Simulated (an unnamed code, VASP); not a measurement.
One calculation of YAgC4N4, two programs

```xyz
10
Lattice="6.6715 0.0000 0.0000 0.0000 6.6715 0.0000 0.0000 0.0000 6.6715" Properties=species:S:1:pos:R:3 pbc="T T T"
Y     0.0000    0.0000    0.0000
Ag    3.3358    3.3358    3.3358
C     1.3740    1.3740    1.3740
C     1.3740    5.2976    5.2976
C     5.2976    1.3740    5.2976
C     5.2976    5.2976    1.3740
N     2.0478    2.0478    2.0478
N     2.0478    4.6238    4.6238
N     4.6238    2.0478    4.6238
N     4.6238    4.6238    2.0478
```

Alike in both runs: functional PBE; k mesh 4 × 4 × 4; occupations gaussian, width 0.1 eV; no spin polarisation.

The unnamed code relaxed the structure, and its values are those at the end. VASP's run is a single point on that final structure, the one shown.

|  | VASP | unnamed code |
| --- | --- | --- |
| version | VASP 6.6.1 | unnamed code |
| potentials or method | VASP PAW PBE potentials, release 64 (Y_sv, Ag_sv_GW, C, N) | scalar-relativistic, plane waves, PAW |
| plane-wave cutoff (eV) | 700 | 420 |
| valence electrons in the cell | 66 | 66 |

VASP gave:

| Property | Result |
| --- | --- |
| gap on the k mesh at the Fermi level (eV) | 2.72 |
| least direct gap on the mesh (eV) | 2.73 |
| pressure (GPa) | 0.4 |
| rms of the force components (eV/Å) | 0.194 |

**Question.** What did the unnamed code give for the same quantities?

**Answer.** gap on the k mesh at the Fermi level (eV): 2.73; least direct gap on the mesh (eV): 2.74; pressure (GPa): 0.2; rms of the force components (eV/Å): 0.010.

One of these differences is far larger than is usual between the two programs; its cause wasn't traced.

Noted on VASP's run: the standard files for N, O and F lose accuracy on very short bonds.

Cost of the runs:

- unnamed code: 66 s of wall time on 1 thread of an Arm Neoverse V2, started by `dft run input.yaml --threads 1 --pin off --max-ram 2560MiB --backend cpu --events-out ev --progress --plain --runs-dir out`.

Each run was timed once on a shared host, so it is rough. The unnamed code's time covers its whole relaxation, of 7 steps. The unnamed code was a development build. These times show the scale of the cost.
